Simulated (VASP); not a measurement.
# Si (a cell with a defect) in VASP: single point with PBEsol

Aim: the single point of Si (a cell with a defect) with PBEsol.

Program: VASP 6.6.1. These are calculated values, not measurements. Logs are shortened: lines on timing, memory, paths and dates and some standing lists are left out, and cuts for length are marked.

## 1. The cell of the first run

The cell holds a defect, 17 atoms: a = 7.679 Å, b = 7.679 Å, c = 7.679 Å, α = 60.00°, β = 60.00°, γ = 60.00°.

## 2. Single point, PBEsol

Input file INCAR:

```
PREC = Accurate
ENCUT = 400
EDIFF = 1E-6
ISMEAR = -1
SIGMA = 0.02
LREAL = False
LASPH = True
NELM = 120
ALGO = Normal
ISIF = 2
LWAVE = False
LCHARG = False
GGA = PS
NBANDS = 48
GGA_COMPAT = False
```

Input file KPOINTS:

```
Automatic mesh
0
Gamma
  2 2 2
```

Input file POSCAR:

```
Si
1.0
    0.0000000000      5.4300000000      5.4300000000
    5.4300000000      0.0000000000      5.4300000000
    5.4300000000      5.4300000000      0.0000000000
Si
17
Direct
    0.0009234807     -0.0006916206     -0.0081639963
    0.1265978821      0.1274919890      0.1178080110
    0.0013082873      0.0003453039      0.4973924494
    0.1245643646      0.1278155617      0.6193371087
    0.0009220994      0.5073211786     -0.0081639042
    0.1240390424      0.6267786372      0.1217930018
    0.0015256906      0.5013302947      0.4952091160
    0.1245698895      0.6276781768      0.6193363720
    0.4949358195      0.0054737569     -0.0064824125
    0.6208637201      0.1251545120      0.1165825046
    0.4969949355     -0.0011940147      0.4969242173
    0.6214957643      0.1263386740      0.6252239411
    0.4965332413      0.5058807551     -0.0088953039
    0.6208728361      0.6367787293      0.1165848066
    0.4969990792      0.5066712707      0.4969165746
    0.6281651934      0.6262979742      0.6186324125
    0.7450856354      0.2553233886      0.2436565378
```

Potentials or basis: VASP PAW PBE potentials, release 64 (Si).

On the command line:

```bash
$ cat potpaw_PBE.64/Si/POTCAR > POTCAR
$ mpirun -np 1 vasp_std > vasp.out
```

OUTCAR:

```text
PREC = Accurate
   ENCUT = 400
   EDIFF = 1E-6
   ISMEAR = -1
   LREAL = False
   LASPH = True
   NELM = 120
   ISIF = 2
   GGA = PS

 ion  position               nearest neighbor table
   1  0.001  0.999  0.992-   4 2.34   6 2.34   2 2.38  10 2.38  17 2.76
   2  0.127  0.127  0.118-   9 2.31   3 2.38   5 2.38   1 2.38  17 2.39
   3  0.001  0.000  0.497-   8 2.34   4 2.34   2 2.38  12 2.38  17 2.77
   4  0.125  0.128  0.619-  11 2.34   1 2.34   3 2.34   7 2.34
   5  0.001  0.507  0.992-   8 2.34   6 2.34   2 2.38  14 2.38  17 2.76
   6  0.124  0.627  0.122-  13 2.34   1 2.34   5 2.34   7 2.34
   7  0.002  0.501  0.495-  16 2.34   6 2.34   4 2.34   8 2.34
   8  0.125  0.628  0.619-  15 2.34   5 2.34   3 2.34   7 2.34
   9  0.495  0.005  0.994-  12 2.31   2 2.31  10 2.31  14 2.31
  10  0.621  0.125  0.117-   9 2.31   1 2.38  11 2.38  13 2.39  17 2.39
  11  0.497  0.999  0.497-   4 2.34  16 2.34  12 2.38  10 2.38  17 2.74
  12  0.621  0.126  0.625-   9 2.31   3 2.38  15 2.38  11 2.38  17 2.39
  13  0.497  0.506  0.991-  16 2.34   6 2.34  14 2.39  10 2.39  17 2.72
  14  0.621  0.637  0.117-   9 2.31   5 2.38  15 2.38  13 2.39  17 2.39
  15  0.497  0.507  0.497-   8 2.34  16 2.34  12 2.38  14 2.38  17 2.74
  16  0.628  0.626  0.619-  13 2.34  11 2.34  15 2.34   7 2.34
  17  0.745  0.255  0.244-  14 2.39  10 2.39   2 2.39  12 2.39  13 2.72  15 2.74  11 2.74   5 2.76
                             1 2.76   3 2.77

  LATTYP: Found a face centered cubic cell.
 ALAT       =    10.8600000000

  Lattice vectors:

 A1 = (   0.0000000000,   5.4300000000,   5.4300000000)
 A2 = (   5.4300000000,   0.0000000000,   5.4300000000)
 A3 = (   5.4300000000,   5.4300000000,   0.0000000000)

Analysis of symmetry for initial positions (statically):
=====================================================================
 Subroutine PRICEL returns:
 Original cell was already a primitive cell.

 Routine SETGRP: Setting up the symmetry group for a
 face centered cubic supercell.

 Subroutine GETGRP returns: Found  1 space group operations
 (whereof  1 operations were pure point group operations)
 out of a pool of 48 trial point group operations.

The static configuration has the point symmetry C_1 .

Analysis of symmetry for dynamics (positions and initial velocities):
=====================================================================
 Subroutine PRICEL returns:
 Original cell was already a primitive cell.

 Routine SETGRP: Setting up the symmetry group for a
 face centered cubic supercell.

 Subroutine GETGRP returns: Found  1 space group operations
 (whereof  1 operations were pure point group operations)
 out of a pool of 48 trial point group operations.

The dynamic configuration has the point symmetry C_1 .

 Subroutine INISYM returns: Found  1 space group operations
 (whereof  1 operations are pure point group operations),
 and found     1 'primitive' translations

----------------------------------------------------------------------------------------

                                     Primitive cell

  volume of cell :     320.2060

  direct lattice vectors                    reciprocal lattice vectors
     0.000000000  5.430000000  5.430000000    -0.092081031  0.092081031  0.092081031
     5.430000000  0.000000000  5.430000000     0.092081031 -0.092081031  0.092081031
     5.430000000  5.430000000  0.000000000     0.092081031  0.092081031 -0.092081031

  length of vectors
     7.679179644  7.679179644  7.679179644     0.159489025  0.159489025  0.159489025

  position of ions in fractional coordinates (direct lattice)
     0.000923481  0.999308379  0.991836004
     0.126597882  0.127491989  0.117808011
     0.001308287  0.000345304  0.497392449
     0.124564365  0.127815562  0.619337109
     0.000922099  0.507321179  0.991836096
     0.124039042  0.626778637  0.121793002
[... 9 lines left out ...]
     0.628165193  0.626297974  0.618632412
     0.745085635  0.255323389  0.243656538

  ion indices of the primitive-cell ions
   primitive index   ion index
                 1           1
                 2           2
                 3           3
                 4           4
                 5           5
                 6           6
[... 9 lines left out ...]
                16          16
                17          17

----------------------------------------------------------------------------------------

 KPOINTS: Automatic mesh

Automatic generation of k-mesh.
 Grid dimensions read from file:
 generate k-points for:    2    2    2

 Generating k-lattice:

  Cartesian coordinates                     Fractional coordinates (reciprocal lattice)
    -0.046040516  0.046040516  0.046040516     0.500000000  0.000000000  0.000000000
     0.046040516 -0.046040516  0.046040516     0.000000000  0.500000000  0.000000000
     0.046040516  0.046040516 -0.046040516     0.000000000  0.000000000  0.500000000

  Length of vectors
     0.079744512  0.079744512  0.079744512

  Shift w.r.t. Gamma in fractional coordinates (k-lattice)
     0.000000000  0.000000000  0.000000000

 Subroutine IBZKPT returns following result:
 ===========================================

 Found      8 irreducible k-points:

 Following reciprocal coordinates:
            Coordinates               Weight
  0.000000  0.000000  0.000000      1.000000
  0.500000  0.000000  0.000000      1.000000
  0.000000  0.500000  0.000000      1.000000
  0.000000  0.000000  0.500000      1.000000
  0.500000  0.500000  0.500000      1.000000
  0.500000  0.500000  0.000000      1.000000
  0.000000  0.500000  0.500000      1.000000
  0.500000  0.000000  0.500000      1.000000
   k-points           NKPTS =      8   k-points in BZ     NKDIM =      8   number of bands    NBANDS=     48
   number of dos      NEDOS =    301   number of ions     NIONS =     17
   total plane-waves  NPLWV = 125000
   dimension x,y,z NGX =    50 NGY =   50 NGZ =   50
   dimension x,y,z NGXF=   100 NGYF=  100 NGZF=  100
   ions per type =              17
   NGX,Y,Z   is equivalent  to a cutoff of  10.82, 10.82, 10.82 a.u.
   NGXF,Y,Z  is equivalent  to a cutoff of  21.65, 21.65, 21.65 a.u.
 SYSTEM =  unknown system
   PREC   = accura    normal or accurate (medium, high low for compatibility)
   ISTART =      0    job   : 0-new  1-cont  2-samecut
   ICHARG =      2    charge: 1-file 2-atom 10-const
   ISPIN  =      1    spin polarized calculation?
   LNONCOLLINEAR =      F non collinear calculations
   LSORBIT =      F    spin-orbit coupling
   LASPH  =      T    aspherical Exc in radial PAW
   ENCUT  =  400.0 eV  29.40 Ry    5.42 a.u.  12.52 12.52 12.52*2*pi/ulx,y,z
   NELM   =    120;   NELMIN=  2; NELMDL= -5     # of ELM steps
   EDIFF  = 0.1E-05   stopping-criterion for ELM
   LREAL  =      F    real-space projection
   EDIFFG = 0.1E-04   stopping-criterion for IOM
   NSW    =      0    number of steps for IOM
   IBRION =     -1    ionic relax: 0-MD 1-quasi-New 2-CG
   NFREE  =      0    steps in history (QN), initial steepest desc. (CG)
   ISIF   =      2    stress and relaxation
   ISYM   =      2    0-nonsym 1-usesym 2-fastsym
   POTIM  = 0.5000    time-step for ionic-motion
   TEBEG  =    0.0;   TEEND  =   0.0 temperature during run
   PSTRESS=    0.0 pullay stress
   NELECT =      68.0000    total number of electrons
   NUPDOWN=      -1.0000    fix difference up-down
   EMIN   =  10.00;   EMAX   =-10.00  energy-range for DOS
   EFERMI =   0.00;   METHOD = LEGACY
   ISMEAR =    -1;   SIGMA  =   0.02  broadening in eV -4-tet -1-fermi 0-gaus
   EFERMI_NEDOS =   21; number of points for ismear=-14 and -15
   IALGO  =     38    algorithm
   IMIX   =      4    mixing-type and parameters
     AMIX     =   0.40;   BMIX     =  1.00
     AMIX_MAG =   1.60;   BMIX_MAG =  1.00
  volume/ion in A,a.u.               =      18.84       127.11
  Fermi-wavevector in a.u.,A,eV,Ry     =   0.976715  1.845724 12.979587  0.953973
  Thomas-Fermi vector in A             =   2.107356
   LORBIT       =      0    0 simple, 1 ext, 2 COOP (PROOUT), +10 PAW based schemes
   GGA     = PS    functional components
   LHFCALC =     F    Hartree Fock is set to
   AEXX    =    0.0000 exact exchange contribution
   IVDW    =     0    specifies the selected vdW correction
   LEPSILON=     F    determine dielectric tensor
   LRPA    =     F    only Hartree local field effects (RPA)
 non-spin polarized calculation
  energy-cutoff  :      400.00
  volume of cell :      320.21
 maximum number of plane-waves:      5817
   NGX = 25   NGY = 25   NGZ = 25

 number of electron      68.0000000 magnetization

 Free energy of the ion-electron system (eV)
  ---------------------------------------------------
  ext. energy  EPLUGINS =         0.00000000
  ---------------------------------------------------
  free energy    TOTEN  =       -93.92023951 eV

  energy without entropy =      -93.90846206  energy(sigma->0) =      -93.91435079

 E-fermi :   6.7921     XC(G=0):  -9.8064

 val. band max:        6.5689823976   @ k =   0.0000   0.0000   0.0000
 cond. band min:       6.8109213684   @ k =   0.5000   0.5000   0.0000
 fundamental gap:      0.2419389708
 Fermi energy:         6.7921186631

 k-point     1 :       0.0000    0.0000    0.0000
  band No.  band energies     occupation
      1      -6.3885      2.00000
      2      -3.8291      2.00000
      3      -3.6861      2.00000
      4      -3.6830      2.00000
      5      -3.6774      2.00000
      6      -2.8762      2.00000
[... 38 lines left out ...]
     45       8.0267      0.00000
     46       8.9631      0.00000

 k-point     2 :       0.5000    0.0000    0.0000
  band No.  band energies     occupation
      1      -5.9888      2.00000
      2      -5.0139      2.00000
      3      -3.6296      2.00000
      4      -3.4937      2.00000
      5      -3.4877      2.00000
      6      -3.0061      2.00000
[... 38 lines left out ...]
     45       9.7356      0.00000
     46       9.8568      0.00000

 k-point     3 :       0.0000    0.5000    0.0000
  band No.  band energies     occupation
      1      -5.9864      2.00000
      2      -5.0196      2.00000
      3      -3.6347      2.00000
      4      -3.4921      2.00000
      5      -3.4796      2.00000
      6      -3.0056      2.00000
[... 38 lines left out ...]
     45       9.7279      0.00000
     46       9.8365      0.00000

 k-point     4 :       0.0000    0.0000    0.5000
  band No.  band energies     occupation
      1      -5.9876      2.00000
      2      -5.0167      2.00000
      3      -3.6322      2.00000
      4      -3.4946      2.00000
      5      -3.4828      2.00000
      6      -3.0059      2.00000
[... 38 lines left out ...]
     45       9.7333      0.00000
     46       9.8476      0.00000

 k-point     5 :       0.5000    0.5000    0.5000
  band No.  band energies     occupation
      1      -5.9864      2.00000
      2      -5.0196      2.00000
      3      -3.6346      2.00000
      4      -3.4922      2.00000
      5      -3.4796      2.00000
      6      -3.0056      2.00000
[... 38 lines left out ...]
     45       9.7278      0.00000
     46       9.8366      0.00000

 k-point     6 :       0.5000    0.5000    0.0000
  band No.  band energies     occupation
      1      -5.8538      2.00000
      2      -4.7900      2.00000
      3      -4.0418      2.00000
      4      -3.9385      2.00000
      5      -3.9370      2.00000
      6      -3.6868      2.00000
[... 38 lines left out ...]
     45      10.0332      0.00000
     46      10.0443      0.00000

 k-point     7 :       0.0000    0.5000    0.5000
  band No.  band energies     occupation
      1      -5.8538      2.00000
      2      -4.7900      2.00000
      3      -4.0418      2.00000
      4      -3.9386      2.00000
      5      -3.9370      2.00000
      6      -3.6868      2.00000
[... 38 lines left out ...]
     45      10.0331      0.00000
     46      10.0444      0.00000

 k-point     8 :       0.5000    0.0000    0.5000
  band No.  band energies     occupation
      1      -5.8540      2.00000
      2      -4.7897      2.00000
      3      -4.0419      2.00000
      4      -3.9403      2.00000
      5      -3.9345      2.00000
      6      -3.6873      2.00000
[... 38 lines left out ...]
     45      10.0219      0.00000
     46      10.0510      0.00000
 [bands above 46 left out]

------------------------ aborting loop because EDIFF is reached ----------------------------------------

  FORCE on cell =-STRESS in cart. coord.  units (eV):
  Direction    XX          YY          ZZ          XY          YZ          ZX
  --------------------------------------------------------------------------------------
  -------------------------------------------------------------------------------------
  Total        6.9367943      6.9480173      6.9367415     -0.0085259      0.0095685     -0.0867582
  in kB       34.7088254     34.7649806     34.7085610     -0.0426601      0.0478770     -0.4341020
  external PRESSURE =      34.7274557 kB  Pullay stress =       0.0000000 kB

 VOLUME and BASIS-vectors are now :
 -----------------------------------------------------------------------------
  energy-cutoff  :      400.00
  volume of cell :      320.21
      direct lattice vectors                 reciprocal lattice vectors
     0.000000000  5.430000000  5.430000000    -0.092081031  0.092081031  0.092081031
     5.430000000  0.000000000  5.430000000     0.092081031 -0.092081031  0.092081031
     5.430000000  5.430000000  0.000000000     0.092081031  0.092081031 -0.092081031

 POSITION                                       TOTAL-FORCE (eV/Angst)
 -----------------------------------------------------------------------------------
     10.81191      5.39068      5.43126         0.007533      0.004385      0.009299
      1.33198      1.32712      1.37971        -0.018196      0.021305      0.018163
      2.70272      2.70795      0.00898        -0.000159     -0.000817      0.000498
      4.05704      4.03939      1.37042         0.005905     -0.016154     -0.001947
      8.14042      5.39068      2.75976        -0.009480      0.004732     -0.007172
      4.06474      1.33487      4.07694         0.001380     -0.009764     -0.001404
[... 9 lines left out ...]
      6.75997      6.77011      6.81174         0.004443     -0.012523     -0.004408
      2.70946      5.36887      5.43222         0.001045      0.002894     -0.001570
 -----------------------------------------------------------------------------------
    total drift:                               -0.000003     -0.000239      0.000018

  FREE ENERGIE OF THE ION-ELECTRON SYSTEM (eV)
  ---------------------------------------------------
  free  energy   TOTEN  =       -93.9202395130 eV

  energy  without entropy=      -93.9084620596  energy(sigma->0) =      -93.91435079
```

Run time: 1.9 min. Hardware: 1 thread of Intel Xeon (Emerald Rapids), shared host; peak memory 0.34 GiB.

Results:

```yaml
Free_energy: -93.9202 eV
Pressure: 3.5 GPa
Largest_force: 0.033 eV/Å
Band_gap_on_the_k_mesh: zero (bands 34 and 35 overlap by 0.25 eV)
```

Forces on the atoms (eV/Å):
```
Si   0.008  0.004  0.009
Si  -0.018  0.021  0.018
Si   0.000 -0.001  0.000
Si   0.006 -0.016 -0.002
Si  -0.009  0.005 -0.007
Si   0.001 -0.010 -0.001
Si   0.001 -0.006 -0.001
Si   0.002 -0.016 -0.006
Si  -0.001  0.022 -0.001
Si   0.001  0.006  0.003
Si   0.009  0.002  0.003
Si  -0.003  0.000  0.003
Si   0.003 -0.009 -0.003
Si  -0.002  0.005  0.000
Si  -0.003  0.002 -0.009
Si   0.004 -0.013 -0.004
Si   0.001  0.003 -0.002
```

Levels at points of the mesh, in eV from the Fermi level:
```tsv
k point	band 31	band 32	band 33	band 34	band 35	band 36	band 37	band 38
(0.00, 0.00, 0.00)	-0.77	-0.76	-0.76	-0.24	-0.23	-0.22	0.04	0.05
(0.50, 0.00, 0.00)	-1.50	-1.35	-1.35	-0.33	0.50	0.52	0.89	0.89
(0.00, 0.50, 0.00)	-1.49	-1.36	-1.35	-0.32	0.52	0.54	0.87	0.87
(0.00, 0.00, 0.50)	-1.49	-1.36	-1.35	-0.32	0.50	0.54	0.88	0.89
(0.50, 0.50, 0.50)	-1.49	-1.36	-1.35	-0.32	0.52	0.54	0.87	0.87
(0.50, 0.50, 0.00)	-1.95	-1.81	-0.96	0.02	0.72	1.04	1.05	1.15
(0.00, 0.50, 0.50)	-1.95	-1.81	-0.96	0.02	0.72	1.04	1.05	1.15
(0.50, 0.00, 0.50)	-1.95	-1.81	-0.96	0.02	0.72	1.04	1.06	1.15
```

Caveat: the k points lie up to 0.50 Å⁻¹ apart; the PAW data sets were made with another functional, which shifts forces and pressure a little.

The gap in the log of VASP goes by the Fermi energy; the results here count the filled bands.